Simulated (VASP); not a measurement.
# Rb (Fd-3m) in VASP: a series of runs

The runs below take Rb through relaxation of cell and atoms, single point, with r2SCAN.

All numbers are computed with VASP 6.6.1; they aren't measurements. Logs are shortened: lines on timing, memory, paths and dates and some standing lists are left out, and cuts for length are marked.

## 1. The cell of the first run

Symmetry: Fd-3m, No. 227, cubic system. The conventional cell has a = 9.710 Å, b = 9.710 Å, c = 9.710 Å, α = 90.00°, β = 90.00°, γ = 90.00°. Rb (site symmetry -43m) has 4 Rb at 4.20 Å within 5.5 Å.

This isn't the form of Rb at room conditions, which is bcc.

## 2. Relaxation of cell and atoms, r2SCAN

POSCAR reads:

```
Rb
1.0
    0.0000000000      4.8550000000      4.8550000000
    4.8550000000      0.0000000000      4.8550000000
    4.8550000000      4.8550000000      0.0000000000
Rb
2
Direct
    0.0000000000      0.0000000000      0.0000000000
    0.2500000000      0.2500000000      0.2500000000
```

INCAR.step1 reads:

```
SYSTEM = Rb
  PREC = Accurate
  ENCUT = 600
  ISMEAR = 1
  SIGMA = 0.1
  LREAL = .False.
  LASPH = .True.
  NELM = 80
  GGA = PE
  ALGO = Normal
  EDIFF = 1E-4
  LWAVE = .True.
  LCHARG = .False.
```

INCAR.step2 reads:

```
SYSTEM = Rb
  PREC = Accurate
  ENCUT = 600
  EDIFF = 1E-6
  ISMEAR = 1
  SIGMA = 0.1
  LREAL = .False.
  LASPH = .True.
  NELM = 80
  ALGO = Normal
  ISIF = 3
  LWAVE = .False.
  LCHARG = .False.
  METAGGA = R2SCAN
  LMIXTAU = .True.
  IBRION = 2
  NSW = 80
  EDIFFG = -0.02
  ISTART = 1
```

KPOINTS reads:

```
Automatic mesh
0
Gamma
  5 5 5
  0 0 0
```

Potentials or basis: VASP PAW PBE potentials, release 64 (Rb_sv).

On the command line:

```console
> cat potpaw_PBE.64/Rb_sv/POTCAR > POTCAR
> cp INCAR.step1 INCAR
> mpirun -np 1 vasp_std > vasp.out
> cp INCAR.step2 INCAR
> mpirun -np 1 vasp_std > vasp.out
```

OUTCAR:

```text
SYSTEM = Rb
   PREC = Accurate
   ENCUT = 600
   EDIFF = 1E-6
   ISMEAR = 1
   LREAL = .False.
   LASPH = .True.
   NELM = 80
   ISIF = 3
   METAGGA = R2SCAN
   IBRION = 2
   NSW = 80
   EDIFFG = -0.02
   ISTART = 1

 ion  position               nearest neighbor table
   1  0.000  0.000  0.000-   2 4.20   2 4.20   2 4.20   2 4.20
   2  0.250  0.250  0.250-   1 4.20   1 4.20   1 4.20   1 4.20

  LATTYP: Found a face centered cubic cell.
 ALAT       =     9.7100000000

  Lattice vectors:

 A1 = (   0.0000000000,   4.8550000000,   4.8550000000)
 A2 = (   4.8550000000,   0.0000000000,   4.8550000000)
 A3 = (   4.8550000000,   4.8550000000,   0.0000000000)

Analysis of symmetry for initial positions (statically):
=====================================================================
 Subroutine PRICEL returns:
 Original cell was already a primitive cell.

 Routine SETGRP: Setting up the symmetry group for a
 face centered cubic supercell.

 Subroutine GETGRP returns: Found 48 space group operations
 (whereof 24 operations were pure point group operations)
 out of a pool of 48 trial point group operations.

The static configuration has the point symmetry T_d .
 The point group associated with its full space group is O_h .

Analysis of symmetry for dynamics (positions and initial velocities):
=====================================================================
 Subroutine PRICEL returns:
 Original cell was already a primitive cell.

 Routine SETGRP: Setting up the symmetry group for a
 face centered cubic supercell.

 Subroutine GETGRP returns: Found 48 space group operations
 (whereof 24 operations were pure point group operations)
 out of a pool of 48 trial point group operations.

The dynamic configuration has the point symmetry T_d .
 The point group associated with its full space group is O_h .

 Subroutine INISYM returns: Found 48 space group operations
 (whereof 24 operations are pure point group operations),
 and found     1 'primitive' translations

----------------------------------------------------------------------------------------

                                     Primitive cell

  volume of cell :     228.8747

  direct lattice vectors                    reciprocal lattice vectors
     0.000000000  4.855000000  4.855000000    -0.102986612  0.102986612  0.102986612
     4.855000000  0.000000000  4.855000000     0.102986612 -0.102986612  0.102986612
     4.855000000  4.855000000  0.000000000     0.102986612  0.102986612 -0.102986612

  length of vectors
     6.866006845  6.866006845  6.866006845     0.178378044  0.178378044  0.178378044

  position of ions in fractional coordinates (direct lattice)
     0.000000000  0.000000000  0.000000000
     0.250000000  0.250000000  0.250000000

  ion indices of the primitive-cell ions
   primitive index   ion index
                 1           1
                 2           2

----------------------------------------------------------------------------------------

 KPOINTS: Automatic mesh

Automatic generation of k-mesh.
 Grid dimensions read from file:
 generate k-points for:    5    5    5

 Generating k-lattice:

  Cartesian coordinates                     Fractional coordinates (reciprocal lattice)
    -0.020597322  0.020597322  0.020597322     0.200000000  0.000000000  0.000000000
     0.020597322 -0.020597322  0.020597322     0.000000000  0.200000000  0.000000000
     0.020597322  0.020597322 -0.020597322     0.000000000  0.000000000  0.200000000

  Length of vectors
     0.035675609  0.035675609  0.035675609

  Shift w.r.t. Gamma in fractional coordinates (k-lattice)
     0.000000000  0.000000000  0.000000000

 Subroutine IBZKPT returns following result:
 ===========================================

 Found     10 irreducible k-points:

 Following reciprocal coordinates:
            Coordinates               Weight
  0.000000  0.000000  0.000000      1.000000
  0.200000  0.000000  0.000000      8.000000
  0.400000  0.000000  0.000000      8.000000
  0.200000  0.200000  0.000000      6.000000
[... 41 lines left out ...]

 number of electron      18.0000000 magnetization

 Free energy of the ion-electron system (eV)
  ---------------------------------------------------
  ext. energy  EPLUGINS =         0.00000000
  ---------------------------------------------------
  free energy    TOTEN  =       -27.19243733 eV

  energy without entropy =      -27.18888324  energy(sigma->0) =      -27.19125263

------------------------ aborting loop because EDIFF is reached ----------------------------------------

  FORCE on cell =-STRESS in cart. coord.  units (eV):
  Direction    XX          YY          ZZ          XY          YZ          ZX
  --------------------------------------------------------------------------------------
  -------------------------------------------------------------------------------------
  Total        0.2050593      0.2050593      0.2050593      0.0000000      0.0000000     -0.0000000
  in kB        1.4354644      1.4354644      1.4354644      0.0000000      0.0000000     -0.0000000
  external PRESSURE =       1.4354644 kB  Pullay stress =       0.0000000 kB

 VOLUME and BASIS-vectors are now :
 -----------------------------------------------------------------------------
  energy-cutoff  :      600.00
  volume of cell :      228.87
      direct lattice vectors                 reciprocal lattice vectors
     0.000000000  4.855000000  4.855000000    -0.102986612  0.102986612  0.102986612
     4.855000000  0.000000000  4.855000000     0.102986612 -0.102986612  0.102986612
     4.855000000  4.855000000  0.000000000     0.102986612  0.102986612 -0.102986612
[... 145 lines left out ...]
 POSITION                                       TOTAL-FORCE (eV/Angst)
 -----------------------------------------------------------------------------------
      0.00000      0.00000      0.00000         0.000000      0.000000      0.000000
      2.69166      2.69166      2.69166        -0.000000     -0.000000     -0.000000
 -----------------------------------------------------------------------------------
    total drift:                                0.000000      0.000000      0.000000

  FREE ENERGIE OF THE ION-ELECTRON SYSTEM (eV)
  ---------------------------------------------------
  free  energy   TOTEN  =       -27.2093236217 eV

  energy  without entropy=      -27.2081916762  energy(sigma->0) =      -27.20894631

--------------------------------------- Ionic step        6  -------------------------------------------

 number of electron      18.0000000 magnetization

 Free energy of the ion-electron system (eV)
  ---------------------------------------------------
  ext. energy  EPLUGINS =         0.00000000
  ---------------------------------------------------
  free energy    TOTEN  =       -27.21259636 eV

  energy without entropy =      -27.20728919  energy(sigma->0) =      -27.21082731

 E-fermi :  -0.5918     XC(G=0):  -4.6054

 val. band max:       -0.5991626587   @ k =  -0.4000   0.4000   0.0000
 cond. band min:      -0.5568602401   @ k =  -0.4000   0.2000   0.0000
 fundamental gap:      0.0423024187
 Fermi energy:        -0.5917892126

 k-point     1 :       0.0000    0.0000    0.0000
  band No.  band energies     occupation
      1     -31.2484      2.00000
      2     -31.2363      2.00000
      3     -14.8062      2.00000
      4     -14.8062      2.00000
      5     -14.8062      2.00000
      6     -14.7336      2.00000
      7     -14.7336      2.00000
      8     -14.7336      2.00000
      9      -2.2623      2.00000
     10       1.5115      0.00000
     11       1.5115      0.00000
     12       1.5115      0.00000
     13       1.7409      0.00000

 k-point     2 :       0.2000    0.0000    0.0000
  band No.  band energies     occupation
      1     -31.2475      2.00000
      2     -31.2371      2.00000
      3     -14.8091      2.00000
      4     -14.8091      2.00000
      5     -14.8057      2.00000
      6     -14.7349      2.00000
      7     -14.7308      2.00000
      8     -14.7308      2.00000
      9      -2.0575      2.00000
     10       0.6839     -0.00000
     11       1.3628     -0.00000
[... 150 lines left out ...]
 POSITION                                       TOTAL-FORCE (eV/Angst)
 -----------------------------------------------------------------------------------
      0.00000      0.00000      0.00000         0.000000      0.000000      0.000000
      2.60740      2.60740      2.60740        -0.000000     -0.000000     -0.000000
 -----------------------------------------------------------------------------------
    total drift:                                0.000000      0.000000      0.000000

  FREE ENERGIE OF THE ION-ELECTRON SYSTEM (eV)
  ---------------------------------------------------
  free  energy   TOTEN  =       -27.2125963648 eV

  energy  without entropy=      -27.2072891885  energy(sigma->0) =      -27.21082731

 reached required accuracy - stopping structural energy minimisation
```

Wall time 29 min (1 thread of Intel Xeon Platinum 8488C (Sapphire Rapids), shared host); peak memory 0.52 GiB.

Results:

```yaml
Free_energy: -27.2126 eV
Relaxed_volume: 141.81 Å³/atom
Relaxed_cell: a = 7.375 Å, b = 7.375 Å, c = 7.375 Å, α = 60.00°, β = 60.00°, γ = 60.00°
Space_group_after_relaxing_to_0.1_Å: Fd-3m (No. 227)
Energy_gained_by_relaxing: 10.1 meV/atom
Ionic_steps: 6
Pressure_after_relaxing: 0.0 GPa
```

Step by step:
```
step  energy change (eV)  largest force (eV/Å)  pressure (GPa)  volume (Å³)
   1              0.0000                0.0000            0.14       228.87
   2             -0.0030                0.0000            0.13       232.29
   3             -0.0100                0.0000            0.09       242.73
   4             -0.0177                0.0000            0.04       264.54
   5             -0.0169                0.0000           -0.04       312.02
   6             -0.0202                0.0000            0.01       283.62
```

Final structure:
```yaml
crystal:
  lattice:
    - [0.00000, 5.21479, 5.21479]
    - [5.21479, 0.00000, 5.21479]
    - [5.21479, 5.21479, 0.00000]
  atoms:
    - { symbol: Rb, position: [0.00000, 0.00000, 0.00000] }
    - { symbol: Rb, position: [0.25000, 0.25000, 0.25000] }
```

Caveat: the volume moved by over 15 % at a fixed basis, so the end points are rough; the PAW data sets were made with another functional, which shifts forces and pressure a little.

## 3. Relaxation of cell and atoms, r2SCAN, target pressure 15 GPa, at which the enthalpy is minimised

POSCAR is that of step 2.

INCAR.step1 reads:

```
SYSTEM = Rb
PREC = Accurate
ENCUT = 600
ISMEAR = 1
SIGMA = 0.1
LREAL = .FALSE.
LASPH = .TRUE.
NELM = 100
GGA = PE
ALGO = Normal
EDIFF = 1E-4
LWAVE = .TRUE.
LCHARG = .FALSE.
```

INCAR.step2 reads:

```
SYSTEM = Rb
PREC = Accurate
ENCUT = 600
EDIFF = 1E-6
ISMEAR = 1
SIGMA = 0.1
LREAL = .FALSE.
LASPH = .TRUE.
NELM = 100
ALGO = Normal
ISIF = 3
LWAVE = .FALSE.
LCHARG = .FALSE.
METAGGA = R2SCAN
LMIXTAU = .TRUE.
IBRION = 2
NSW = 80
EDIFFG = -0.02
PSTRESS = 150.0
ISTART = 1
```

KPOINTS reads:

```
Automatic mesh
0
G
  5 5 5
  0 0 0
```

Potentials or basis: VASP PAW PBE potentials, release 64 (Rb_sv).

On the command line:

```console
> cat potpaw_PBE.64/Rb_sv/POTCAR > POTCAR
> cp INCAR.step1 INCAR
> mpirun -np 1 vasp_std > vasp.out
> cp INCAR.step2 INCAR
> mpirun -np 1 vasp_std > vasp.out
```

Wall time 36 min (1 thread of Intel Xeon Platinum 8488C (Sapphire Rapids), shared host); peak memory 0.55 GiB.

The run converged. Its results:

```
Free energy                                                : -24.6381 eV
Relaxed volume                                             : 36.06 Å³/atom
Relaxed cell                                               : a = 4.672 Å, b = 4.672 Å, c = 4.672 Å, α = 60.00°, β = 60.00°, γ = 60.00°
Space group after relaxing (to 0.1 Å)                      : Fd-3m (No. 227)
Energy change on relaxing (the run minimises the enthalpy) : +1277.2 meV/atom
Ionic steps                                                : 21
Pressure after relaxing                                    : 15.0 GPa
```

Step by step:
```
step  energy change (eV)  largest force (eV/Å)  pressure (GPa)  volume (Å³)
   1              0.0000                0.0000            0.14       228.87
   2             26.1503                0.0000          325.77        26.61
   3              1.2905                0.0000            6.19        92.81
   4              1.6681                0.0000            8.60        84.54
   5              2.6955                0.0000           16.06        70.67
   6              2.4993                0.0000           14.58        72.73
   7              2.5001                0.0000           14.56        72.72
   8              2.5024                0.0000           14.61        72.69
   9              2.5024                0.0000           14.61        72.69
  10              2.5024                0.0000           14.61        72.69
  11              2.5025                0.0000           14.60        72.69
  12              2.5026                0.0000           14.60        72.69
  13              2.5029                0.0000           14.60        72.69
  14              2.5035                0.0000           14.59        72.68
  15              2.5046                0.0000           14.62        72.67
  16              2.5068                0.0000           14.64        72.64
  17              2.5113                0.0000           14.68        72.59
  18              2.5202                0.0000           14.74        72.50
  19              2.5383                0.0000           14.88        72.30
  20              2.5748                0.0000           15.16        71.91
  21              2.5543                0.0000           14.99        72.13
```

Final structure:
```
Rb
1.0
     0.00000    3.30391    3.30391
     3.30391    0.00000    3.30391
     3.30391    3.30391    0.00000
Rb
2
Direct
  0.00000 0.00000 0.00000
  0.25000 0.25000 0.25000
```

Levels at points of the mesh, in eV from the Fermi level:
```tsv
k point	band 5	band 6	band 7	band 8	band 9	band 10	band 11	band 12	band 13
(0.00, 0.00, 0.00)	-15.02	-13.28	-13.28	-13.28	-2.21	2.49	2.49	3.88	3.88
```

Caveat: the cell is relaxed towards a set pressure, so the run minimises the enthalpy, not the energy; the volume moved by over 15 % at a fixed basis, so the end points are rough; the PAW data sets were made with another functional, which shifts forces and pressure a little.

## 4. Single point, r2SCAN

This run uses another cell than the first one, of 25.45 Å³/atom.

POSCAR reads:

```
Rb
1.0
    0.0000000000      2.9416445589      2.9416445589
    2.9416445589      0.0000000000      2.9416445589
    2.9416445589      2.9416445589      0.0000000000
Rb
2
Direct
    0.0000000000      0.0000000000      0.0000000000
    0.2500000000      0.2500000000      0.2500000000
```

INCAR.step1 reads:

```
SYSTEM = Rb
PREC = Accurate
ENCUT = 520
ISMEAR = 1
SIGMA = 0.1
LREAL = .False.
LASPH = .True.
NELM = 80
NBANDS = 16
GGA = PE
ALGO = Normal
EDIFF = 1E-4
LWAVE = .True.
LCHARG = .False.
```

INCAR.step2 reads:

```
SYSTEM = Rb
PREC = Accurate
ENCUT = 520
EDIFF = 1E-6
ISMEAR = 1
SIGMA = 0.1
LREAL = .False.
LASPH = .True.
NELM = 80
ALGO = Normal
ISIF = 2
LWAVE = .False.
LCHARG = .False.
METAGGA = R2SCAN
LMIXTAU = .True.
NBANDS = 16
ISTART = 1
```

KPOINTS reads:

```
regular mesh
0
Gamma
  5 5 5
  0 0 0
```

On the command line:

```console
> cat potpaw_PBE.64/Rb_sv/POTCAR > POTCAR
> cp INCAR.step1 INCAR
> mpirun -np 1 vasp_std > vasp.out
> cp INCAR.step2 INCAR
> mpirun -np 1 vasp_std > vasp.out
```

Wall time 56 s (1 thread of AMD EPYC 7R43 (Zen 3), shared host); peak memory 0.15 GiB.

The run converged. Its results:

```
Free energy            : -21.0084 eV
Pressure               : 46.3 GPa
Band gap on the k mesh : zero (bands 9 and 10 overlap by 0.23 eV)
```

Levels at points of the mesh, in eV from the Fermi level:
```tsv
k point	band 5	band 6	band 7	band 8	band 9	band 10	band 11	band 12	band 13	band 14
(0.00, 0.00, 0.00)	-15.60	-12.68	-12.68	-12.68	-1.99	2.33	2.33	4.63	4.63	4.63
```

Caveat: the k points lie up to 0.37 Å⁻¹ apart; the PAW data sets were made with another functional, which shifts forces and pressure a little.

## 5. Single point, r2SCAN

This run uses another cell than the first one, of 29.18 Å³/atom.

POSCAR reads:

```
Rb
1.0
    0.0000000000      3.0787342303      3.0787342303
    3.0787342303      0.0000000000      3.0787342303
    3.0787342303      3.0787342303      0.0000000000
Rb
2
Direct
    0.0000000000      0.0000000000      0.0000000000
    0.2500000000      0.2500000000      0.2500000000
```

INCAR.step1 reads:

```
SYSTEM = Rb
  PREC = Accurate
  ENCUT = 520
  ISMEAR = 1
  SIGMA = 0.1
  LREAL = .FALSE.
  LASPH = .TRUE.
  NELM = 80
  NBANDS = 16
  GGA = PE
  ALGO = Normal
  EDIFF = 1E-4
  LWAVE = .TRUE.
  LCHARG = .FALSE.
```

INCAR.step2 reads:

```
SYSTEM = Rb
  PREC = Accurate
  ENCUT = 520
  EDIFF = 1E-7
  ISMEAR = 1
  SIGMA = 0.1
  LREAL = .FALSE.
  LASPH = .TRUE.
  NELM = 80
  ALGO = Normal
  ISIF = 2
  LWAVE = .FALSE.
  LCHARG = .TRUE.
  METAGGA = R2SCAN
  LMIXTAU = .TRUE.
  LELF = .TRUE.
  LVHAR = .TRUE.
  NBANDS = 16
  ISTART = 1
```

KPOINTS reads:

```
Automatic mesh
0
G
  5 5 5
  0 0 0
```

On the command line:

```console
> cat potpaw_PBE.64/Rb_sv/POTCAR > POTCAR
> cp INCAR.step1 INCAR
> mpirun -np 1 vasp_std > vasp.out
> cp INCAR.step2 INCAR
> mpirun -np 1 vasp_std > vasp.out
```

It took 58 s on 1 thread of AMD EPYC 7R43 (Zen 3), shared host; peak memory 0.15 GiB.

The run converged, but its numbers aren't listed here, since they failed a check.

Caveat: the mesh shows a gap though the element is a metal; the cell stands under pressure; the PAW data sets were made with another functional, which shifts forces and pressure a little.

## 6. Summary

| task | cell | cutoff (eV) | pressure (GPa) |
| --- | --- | --- | --- |
| relaxation of cell and atoms | relaxed from a = 6.866 Å, angles 60.0°, 2 atoms | 600 | 0.0 |
| relaxation of cell and atoms | relaxed to 15 GPa from a = 6.866 Å, angles 60.0°, 2 atoms | 600 | 15.0 |
| single point | a = 4.160 Å, angles 60.0°, 2 atoms | 520 | 46.3 |

Alike in all rows: level r2SCAN; potentials or basis VASP PAW PBE potentials, release 64 (Rb_sv); no spin polarisation; k mesh 5 × 5 × 5; smearing methfessel-paxton 0.1 eV.

Caveats: some runs use coarse meshes; the PAW data sets were made with another functional, which shifts forces and pressure a little; the volume moved by over 15 % at a fixed basis, so the end points are rough (at least some runs); the cell is relaxed towards a set pressure, so the run minimises the enthalpy, not the energy (at least some runs).

Absolute energies hang on the potentials; compare differences alone.

The gap in the log of VASP goes by the Fermi energy; the results here count the filled bands.